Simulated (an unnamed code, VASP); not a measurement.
## WSe2 in VASP and in the unnamed code

File INCAR:

```
ALGO     = Normal         # electronic algorithm
EDIFF    = 1E-6           # SCF threshold, eV
EDIFFG   = -0.005         # ionic threshold
ENCUT    = 600            # plane-wave cutoff, eV
GGA      = PE             # functional
IBRION   = 2              # ionic algorithm
ISIF     = 3              # what is computed and relaxed
ISMEAR   = 0              # smearing method
LASPH    = T              # aspherical terms in the spheres
LCHARG   = F              # write CHGCAR
LREAL    = F              # projectors in reciprocal space
LWAVE    = F              # write WAVECAR
NELM     = 60             # most SCF steps
NSW      = 100            # ionic steps
PREC     = Accurate       # precision mode
SIGMA    = 0.02           # smearing width, eV
```

File KPOINTS:

```
k-points
0
Gamma
  12 12 2
```

The input POSCAR:

```
WSe2
1.0
    3.2899984505      0.0000000000      0.0000000000
   -1.6449992252      2.8492222365      0.0000000000
    0.0000000000      0.0000000000     12.9700000000
W Se
2 4
Direct
    0.3333333333      0.6666666667      0.2500000000
    0.6666666667      0.3333333333      0.7500000000
    0.3333333333      0.6666666667      0.6210000000
    0.6666666667      0.3333333333      0.1210000000
    0.3333333333      0.6666666667      0.8790000000
    0.6666666667      0.3333333333      0.3790000000
```

Input for the unnamed code:

```yaml
crystal:
  lattice:
    - [3.29, 0.0, 0.0]
    - [-1.645, 2.8492235785, 0.0]
    - [0.0, 0.0, 12.97]
  atoms:
    - { symbol: W, position: [0.3333333333, 0.6666666667, 0.25] }
    - { symbol: W, position: [0.6666666667, 0.3333333333, 0.75] }
    - { symbol: Se, position: [0.3333333333, 0.6666666667, 0.621] }
    - { symbol: Se, position: [0.6666666667, 0.3333333333, 0.121] }
    - { symbol: Se, position: [0.3333333333, 0.6666666667, 0.879] }
    - { symbol: Se, position: [0.6666666667, 0.3333333333, 0.379] }
basis:
  ecutwfc: 420
kpoints:
  mp_grid: { grid: [12, 12, 2] }
hamiltonian:
  xc: pbe
scf:
  occupations: { method: gaussian, width: 0.02 }
output:
  forces: true
  stress: true
  eigenvalues: true
  write_density: true
  write_potential: true
  elf: true
  volumetric_format: npy
relax:
  adjacent_minimum: "off"
  f_tol: 0.005
  max_steps: 80
  cell: { stress_tol: 0.05 }
```

Alike in both runs: task relaxation of cell and atoms; functional PBE; k mesh 12 × 12 × 2; occupations gaussian, width 0.02 eV; no spin polarisation.

|  | VASP | unnamed code |
| --- | --- | --- |
| version | VASP 6.6.1 | unnamed code |
| potentials or method | VASP PAW PBE potentials, release 64 (W_sv, Se), cutoff 600 eV | scalar-relativistic, plane waves, PAW |
| valence electrons in the cell | 52 | 92 |

|  | VASP | unnamed code | unnamed code less VASP |
| --- | --- | --- | --- |
| gap on the k mesh at the Fermi level, each at its own relaxed structure (eV) | 1.44 | 1.48 | +0.033 |
| relaxed volume (Å³/atom) | 23.89 | 24.28 | +0.398 |
| relaxed length of the cell vector where the two differ most in proportion (Å) | 14.992 | 15.257 | +0.2652 |

VASP's potentials hold 52 valence electrons a cell and the unnamed code's 92, so a difference there can come from the potentials and not from the codes.

Neither program's run includes spin-orbit coupling. Noted on VASP's run: the volume moved by over 15 %.

How long it took:

|  | VASP | unnamed code |
| --- | --- | --- |
| wall time | not given | 68 s |
| run on | 1 core | 2 threads |
| processor | AMD EPYC 9R45 (Zen 5) | Intel Xeon 6975P-C (Granite Rapids) |
| launch command | `mpirun -np 1 vasp_std > vasp.out` | `dft run input.yaml --threads 2 --pin off --max-ram 5120MiB --backend cpu --events-out ev --progress --plain --runs-dir out` |

Each run was timed once on a shared host, so it is rough. The unnamed code's time covers its whole relaxation, of 14 steps. The unnamed code was a development build. These times show the scale of the cost.
